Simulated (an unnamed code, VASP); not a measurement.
# Two plane-wave programs on Zn3CdTe4

```
Zn Cd Te
1.0
     6.28757    0.00000    0.00000
     0.00000    6.28757    0.00000
     0.00000    0.00000    6.28757
Zn Cd Te
3 1 4
Direct
  0.50000 0.00000 0.00000
  0.00000 0.00000 0.50000
  0.00000 0.50000 0.00000
  0.50000 0.50000 0.50000
  0.75934 0.24066 0.75934
  0.75934 0.75934 0.24066
  0.24066 0.24066 0.24066
  0.24066 0.75934 0.75934
```

Alike in both runs: functional PBE; k mesh 4 × 4 × 4; occupations gaussian, width 0.02 eV; no spin polarisation.

The unnamed code relaxed the structure, and its values are those at the end. VASP's run is a single point on that final structure, the one shown.

|  | VASP | unnamed code |
| --- | --- | --- |
| version | VASP 6.6.1 | unnamed code |
| potentials or method | VASP PAW PBE potentials, release 64 (Zn, Cd, Te) | scalar-relativistic, plane waves, PAW |
| plane-wave cutoff (eV) | 520 | 420 |
| valence electrons in the cell | 72 | 120 |

```csv
,VASP,unnamed code,unnamed code less VASP
gap on the k mesh at the Fermi level (eV),0.89,0.89,+0.001
least direct gap on the mesh (eV),0.89,0.89,+0.001
pressure (GPa),0.1,0.0,-0.10
rms of the force components (eV/Å),0.008,0.005,-0.0027
```

VASP's potentials hold 72 valence electrons a cell and the unnamed code's 120, so a difference there can come from the potentials and not from the codes.

Spin-orbit coupling is off throughout.

How long it took:

|  | unnamed code | VASP |
| --- | --- | --- |
| wall time | 44 s | not given |
| run on | 1 thread | 1 core |
| processor | Intel Xeon Platinum 8259CL (Skylake/Cascade Lake) | Intel Xeon 6975P-C (Granite Rapids) |
| launch command | `dft run input.yaml --threads 1 --pin off --max-ram 2560MiB --backend cpu --events-out ev --progress --plain --runs-dir out` | `mpirun -np 1 vasp_std > vasp.out` |

Each time is that of a single run on a host shared with other jobs, which can slow it. The unnamed code's time covers its whole relaxation, of 2 steps. The unnamed code was a development build.
